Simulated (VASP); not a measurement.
# Ru (Im-3m) in VASP: a series of runs

Runs on Ru. Level: LDA. Tasks: single point, relaxation of cell and atoms.

Everything below comes from runs of VASP 6.6.1. Logs are shortened: lines on timing, memory, paths and dates and some standing lists are left out, and cuts for length are marked.

**1. The cell of the first run**

The structure is cubic, space group Im-3m (No. 229). The conventional cell has a = 2.541 Å, b = 2.541 Å, c = 2.541 Å, α = 90.00°, β = 90.00°, γ = 90.00°. Within 2.9 Å of Ru (site symmetry m-3m) lie 14 Ru at 2.20 to 2.54 Å.

This isn't the form of Ru at room conditions, which is hcp.

**2. Single point, LDA (8.20 Å³/atom)**

INCAR

```
SYSTEM = Ru
PREC = Accurate
ENCUT = 500
EDIFF = 1E-6
ISMEAR = -1
SIGMA = 0.1
LREAL = .False.
LASPH = .True.
NELM = 120
ALGO = Normal
ISIF = 2
LWAVE = .False.
LCHARG = .False.
NBANDS = 13
GGA_COMPAT = .False.
```

KPOINTS

```
regular mesh
0
Gamma
  21 21 21
  0 0 0
```

POSCAR

```
Ru
1.0
   -1.2703468704      1.2703468704      1.2703468704
    1.2703468704     -1.2703468704      1.2703468704
    1.2703468704      1.2703468704     -1.2703468704
Ru
1
Direct
    0.0000000000      0.0000000000      0.0000000000
```

Potentials or basis: VASP PAW LDA potentials, release 64 (Ru_pv).

The run is started by

```console
> cat potpaw_LDA.64/Ru_pv/POTCAR > POTCAR
> mpirun -np 1 vasp_std > vasp.out
```

OUTCAR:

```text
SYSTEM = Ru
   PREC = Accurate
   ENCUT = 500
   EDIFF = 1E-6
   ISMEAR = -1
   LREAL = .False.
   LASPH = .True.
   NELM = 120
   ISIF = 2

 ion  position               nearest neighbor table
   1  0.000  0.000  0.000-

  LATTYP: Found a body centered cubic cell.
 ALAT       =     2.5406937408

  Lattice vectors:

 A1 = (  -1.2703468704,   1.2703468704,   1.2703468704)
 A2 = (   1.2703468704,  -1.2703468704,   1.2703468704)
 A3 = (   1.2703468704,   1.2703468704,  -1.2703468704)

Analysis of symmetry for initial positions (statically):
=====================================================================
 Subroutine PRICEL returns:
 Original cell was already a primitive cell.

 Routine SETGRP: Setting up the symmetry group for a
 body centered cubic supercell.

 Subroutine GETGRP returns: Found 48 space group operations
 (whereof 48 operations were pure point group operations)
 out of a pool of 48 trial point group operations.

The static configuration has the point symmetry O_h .

Analysis of symmetry for dynamics (positions and initial velocities):
=====================================================================
 Subroutine PRICEL returns:
 Original cell was already a primitive cell.

 Routine SETGRP: Setting up the symmetry group for a
 body centered cubic supercell.

 Subroutine GETGRP returns: Found 48 space group operations
 (whereof 48 operations were pure point group operations)
 out of a pool of 48 trial point group operations.

The dynamic configuration has the point symmetry O_h .

 Subroutine INISYM returns: Found 48 space group operations
 (whereof 48 operations are pure point group operations),
 and found     1 'primitive' translations

----------------------------------------------------------------------------------------

                                     Primitive cell

  volume of cell :       8.2002

  direct lattice vectors                    reciprocal lattice vectors
    -1.270346870  1.270346870  1.270346870     0.000000000  0.393593287  0.393593287
     1.270346870 -1.270346870  1.270346870     0.393593287  0.000000000  0.393593287
     1.270346870  1.270346870 -1.270346870     0.393593287  0.393593287  0.000000000

  length of vectors
     2.200305323  2.200305323  2.200305323     0.556624964  0.556624964  0.556624964

  position of ions in fractional coordinates (direct lattice)
     0.000000000  0.000000000  0.000000000

  ion indices of the primitive-cell ions
   primitive index   ion index
                 1           1

----------------------------------------------------------------------------------------

 KPOINTS: regular mesh

Automatic generation of k-mesh.
 Grid dimensions read from file:
 generate k-points for:   21   21   21

 Generating k-lattice:

  Cartesian coordinates                     Fractional coordinates (reciprocal lattice)
     0.000000000  0.018742537  0.018742537     0.047619048  0.000000000  0.000000000
     0.018742537  0.000000000  0.018742537     0.000000000  0.047619048  0.000000000
     0.018742537  0.018742537  0.000000000     0.000000000  0.000000000  0.047619048

  Length of vectors
     0.026505951  0.026505951  0.026505951

  Shift w.r.t. Gamma in fractional coordinates (k-lattice)
     0.000000000  0.000000000  0.000000000

 Subroutine IBZKPT returns following result:
 ===========================================

 Found    286 irreducible k-points:

 Following reciprocal coordinates:
            Coordinates               Weight
  0.000000  0.000000  0.000000      1.000000
  0.047619  0.000000  0.000000     12.000000
  0.095238  0.000000  0.000000     12.000000
  0.142857  0.000000  0.000000     12.000000
  0.190476  0.000000  0.000000     12.000000
  0.238095  0.000000  0.000000     12.000000
[... 16 lines left out ...]
  0.142857  0.095238 -0.000000     48.000000
  0.190476  0.095238 -0.000000     48.000000
 [... further k-points ...]
   k-points           NKPTS =    286   k-points in BZ     NKDIM =    286   number of bands    NBANDS=     13
   number of dos      NEDOS =    301   number of ions     NIONS =      1
   total plane-waves  NPLWV =   4096
   dimension x,y,z NGX =    16 NGY =   16 NGZ =   16
   dimension x,y,z NGXF=    32 NGYF=   32 NGZF=   32
   ions per type =               1
   NGX,Y,Z   is equivalent  to a cutoff of  12.09, 12.09, 12.09 a.u.
   NGXF,Y,Z  is equivalent  to a cutoff of  24.18, 24.18, 24.18 a.u.
 SYSTEM =  Ru
   PREC   = accura    normal or accurate (medium, high low for compatibility)
   ISTART =      0    job   : 0-new  1-cont  2-samecut
   ICHARG =      2    charge: 1-file 2-atom 10-const
   ISPIN  =      1    spin polarized calculation?
   LNONCOLLINEAR =      F non collinear calculations
   LSORBIT =      F    spin-orbit coupling
   LASPH  =      T    aspherical Exc in radial PAW
   ENCUT  =  500.0 eV  36.75 Ry    6.06 a.u.   4.01  4.01  4.01*2*pi/ulx,y,z
   NELM   =    120;   NELMIN=  2; NELMDL= -5     # of ELM steps
   EDIFF  = 0.1E-05   stopping-criterion for ELM
   LREAL  =      F    real-space projection
   EDIFFG = 0.1E-04   stopping-criterion for IOM
   NSW    =      0    number of steps for IOM
   IBRION =     -1    ionic relax: 0-MD 1-quasi-New 2-CG
   NFREE  =      0    steps in history (QN), initial steepest desc. (CG)
   ISIF   =      2    stress and relaxation
   ISYM   =      2    0-nonsym 1-usesym 2-fastsym
   POTIM  = 0.5000    time-step for ionic-motion
   TEBEG  =    0.0;   TEEND  =   0.0 temperature during run
   PSTRESS=    0.0 pullay stress
   NELECT =      14.0000    total number of electrons
   NUPDOWN=      -1.0000    fix difference up-down
   EMIN   =  10.00;   EMAX   =-10.00  energy-range for DOS
   EFERMI =   0.00;   METHOD = LEGACY
   ISMEAR =    -1;   SIGMA  =   0.10  broadening in eV -4-tet -1-fermi 0-gaus
   EFERMI_NEDOS =   21; number of points for ismear=-14 and -15
   IALGO  =     38    algorithm
   IMIX   =      4    mixing-type and parameters
     AMIX     =   0.40;   BMIX     =  1.00
     AMIX_MAG =   1.60;   BMIX_MAG =  1.00
  volume/ion in A,a.u.               =       8.20        55.34
  Fermi-wavevector in a.u.,A,eV,Ry     =   1.956629  3.697493 52.088513  3.828398
  Thomas-Fermi vector in A             =   2.982690
   LORBIT       =      0    0 simple, 1 ext, 2 COOP (PROOUT), +10 PAW based schemes
   GGA     = CA    functional components
   LHFCALC =     F    Hartree Fock is set to
   AEXX    =    0.0000 exact exchange contribution
   IVDW    =     0    specifies the selected vdW correction
   LEPSILON=     F    determine dielectric tensor
   LRPA    =     F    only Hartree local field effects (RPA)
 non-spin polarized calculation
  energy-cutoff  :      500.00
  volume of cell :        8.20
 maximum number of plane-waves:       236
   NGX =  7   NGY =  7   NGZ =  7

 number of electron      13.9999993 magnetization

 Free energy of the ion-electron system (eV)
  ---------------------------------------------------
  ext. energy  EPLUGINS =         0.00000000
  ---------------------------------------------------
  free energy    TOTEN  =        -4.53259386 eV

  energy without entropy =       -4.50346012  energy(sigma->0) =       -4.51802699

 E-fermi :  24.6113     XC(G=0): -17.6747

 val. band max:       24.6096148311   @ k =   0.1905   0.0952   0.0476
 cond. band min:      24.6245161923   @ k =   0.3810   0.1429   0.0476
 fundamental gap:      0.0149013613
 Fermi energy:        24.6112950800

 k-point     1 :       0.0000    0.0000    0.0000
  band No.  band energies     occupation
      1     -17.6924      2.00000
      2     -17.6924      2.00000
      3     -17.6924      2.00000
      4      14.1418      2.00000
      5      18.7052      2.00000
      6      18.7052      2.00000
      7      18.7052      2.00000
      8      24.0770      1.99048
      9      24.0770      1.99048
     10      34.3950      0.00000
     11      40.7976      0.00000
     12      40.7976      0.00000
     13      40.7976      0.00000

 k-point     2 :       0.0476    0.0000    0.0000
  band No.  band energies     occupation
      1     -17.8210      2.00000
      2     -17.7293      2.00000
      3     -17.6945      2.00000
      4      14.3290      2.00000
      5      18.5932      2.00000
      6      18.6973      2.00000
      7      18.8863      2.00000
      8      23.8837      1.99862
      9      24.0741      1.99076
     10      34.3950      0.00000
     11      40.9615      0.00000
     12      41.1010      0.00000
     13      41.2801      0.00000

 k-point     3 :       0.0952    0.0000    0.0000
  band No.  band energies     occupation
      1     -18.1895      2.00000
      2     -17.8361      2.00000
      3     -17.7008      2.00000
      4      14.8301      2.00000
      5      18.2791      2.00000
      6      18.6836      2.00000
      7      19.4231      2.00000
      8      23.4424      1.99998
      9      24.0735      1.99080
     10      34.3948      0.00000
     11      41.4094      0.00000
     12      41.9886      0.00000
     13      42.5818      0.00000

 k-point     4 :       0.1429    0.0000    0.0000
  band No.  band energies     occupation
      1     -18.7495      2.00000
      2     -18.0008      2.00000
      3     -17.7108      2.00000
      4      15.4096      2.00000
      5      17.8178      2.00000
      6      18.7770      2.00000
      7      20.2957      2.00000
      8      23.0447      2.00000
      9      24.0969      1.98840
     10      34.3947      0.00000
     11      41.9948      0.00000
     12      43.4033      0.00000
     13      44.3394      0.00000

 k-point     5 :       0.1905    0.0000    0.0000
  band No.  band energies     occupation
      1     -19.4347      2.00000
      2     -18.2057      2.00000
      3     -17.7238      2.00000
      4      15.6038      2.00000
      5      17.2766      2.00000
      6      19.3372      2.00000
      7      21.4714      2.00000
      8      22.9120      2.00000
      9      24.1692      1.97623
     10      34.3946      0.00000
     11      42.4269      0.00000
     12      45.2739      0.00000
     13      46.0330      0.00000

 k-point     6 :       0.2381    0.0000    0.0000
  band No.  band energies     occupation
      1     -20.1737      2.00000
      2     -18.4303      2.00000
      3     -17.7387      2.00000
      4      15.2297      2.00000
      5      16.7175      2.00000
      6      20.5194      2.00000
      7      22.9042      2.00000
      8      23.0998      2.00000
      9      24.3097      1.90655
     10      34.3942      0.00000
     11      42.3217      0.00000
     12      47.0065      0.00000
     13      47.5299      0.00000

 k-point     7 :       0.2857    0.0000    0.0000
  band No.  band energies     occupation
      1     -20.8990      2.00000
      2     -18.6538      2.00000
      3     -17.7541      2.00000
      4      14.5869      2.00000
      5      16.1908      2.00000
      6      21.9650      2.00000
      7      23.6165      1.99990
      8      24.5244      1.40891
      9      24.5309      1.38165
     10      34.3939      0.00000
     11      41.5531      0.00000
     12      46.9372      0.00000
     13      50.1087      0.00000
[... 193 lines left out ...]
 k-point    20 :       0.4286    0.0476    0.0000
  band No.  band energies     occupation
      1     -22.5486      2.00000
      2     -19.2197      2.00000
      3     -17.8428      2.00000
      4      12.9717      2.00000
      5      15.1096      2.00000
      6      24.2559      1.94437
      7      25.0861      0.01720
      8      27.5312      0.00000
      9      30.5336      0.00000
     10      34.3920      0.00000
     11      38.3210      0.00000
     12      44.6163      0.00000
     13      50.6391      0.00000

 k-point    21 :       0.4762    0.0476   -0.0000
  band No.  band energies     occupation
      1     -22.6439      2.00000
      2     -19.2519      2.00000
      3     -17.8454      2.00000
      4      12.8688      2.00000
      5      15.0473      2.00000
      6      24.4711      1.60510
      7      25.0657      0.02103
      8      27.9106      0.00000
      9      30.9673      0.00000
     10      34.3916      0.00000
     11      38.0763      0.00000
     12      44.4595      0.00000
     13      50.0687      0.00000

 k-point    22 :       0.0952    0.0952    0.0000
  band No.  band energies     occupation
      1     -19.0419      2.00000
      2     -18.0081      2.00000
      3     -17.8207      2.00000
      4      15.8039      2.00000
      5      17.9323      2.00000
      6      18.0781      2.00000
      7      21.1454      2.00000
      8      22.6663      2.00000
      9      24.3642      1.84411
     10      34.3946      0.00000
     11      42.3782      0.00000
     12      44.2155      0.00000
     13      44.9874      0.00000

 k-point    23 :       0.1429    0.0952   -0.0000
  band No.  band energies     occupation
      1     -19.6525      2.00000
      2     -18.2121      2.00000
      3     -17.8639      2.00000
      4      16.0281      2.00000
      5      17.4550      2.00000
      6      18.3177      2.00000
      7      22.4188      2.00000
      8      22.5987      2.00000
      9      24.6265      0.92425
     10      34.3944      0.00000
     11      43.0753      0.00000
     12      45.2214      0.00000
     13      46.4944      0.00000

 k-point    24 :       0.1905    0.0952   -0.0000
  band No.  band energies     occupation
      1     -20.3083      2.00000
      2     -18.4644      2.00000
      3     -17.8920      2.00000
      4      15.6674      2.00000
      5      16.8751      2.00000
      6      19.2948      2.00000
      7      22.5313      2.00000
      8      24.1913      1.97045
      9      24.9736      0.05202
     10      34.3942      0.00000
     11      43.1304      0.00000
     12      46.0711      0.00000
     13      47.7318      0.00000

 [... further k-points ...]
[... 5 lines left out ...]
  --------------------------------------------------------------------------------------
  -------------------------------------------------------------------------------------
  Total       26.7274123     26.7274123     26.7274123     -0.0000000      0.0000000      0.0000000
  in kB     5222.0441469   5222.0441469   5222.0441469     -0.0000000      0.0000000      0.0000000
  external PRESSURE =    5222.0441469 kB  Pullay stress =       0.0000000 kB

 VOLUME and BASIS-vectors are now :
 -----------------------------------------------------------------------------
  energy-cutoff  :      500.00
  volume of cell :        8.20
      direct lattice vectors                 reciprocal lattice vectors
    -1.270346870  1.270346870  1.270346870     0.000000000  0.393593287  0.393593287
     1.270346870 -1.270346870  1.270346870     0.393593287  0.000000000  0.393593287
     1.270346870  1.270346870 -1.270346870     0.393593287  0.393593287  0.000000000

 POSITION                                       TOTAL-FORCE (eV/Angst)
 -----------------------------------------------------------------------------------
      0.00000      0.00000      0.00000         0.000000     -0.000000      0.000000
 -----------------------------------------------------------------------------------
    total drift:                                0.000000      0.000000     -0.000000

  FREE ENERGIE OF THE ION-ELECTRON SYSTEM (eV)
  ---------------------------------------------------
  free  energy   TOTEN  =        -4.5325938597 eV

  energy  without entropy=       -4.5034601188  energy(sigma->0) =       -4.51802699
```

It took 14 s on 1 thread of Intel Xeon 8481C, shared host; peak memory 0.13 GiB.

Results:

```
Free energy            : -4.5326 eV
Pressure               : 522.2 GPa
Band gap on the k mesh : zero (bands 7 and 8 overlap by 8.43 eV)
```

Levels at points of the mesh, in eV from the Fermi level:
```
           k point  band 4  band 5  band 6  band 7  band 8  band 9  band 10  band 11
(0.00, 0.00, 0.00)  -10.47   -5.91   -5.91   -5.91   -0.53   -0.53     9.78    16.19
```

Caveat: the cell stands under pressure.

[end of part 1 of 2]
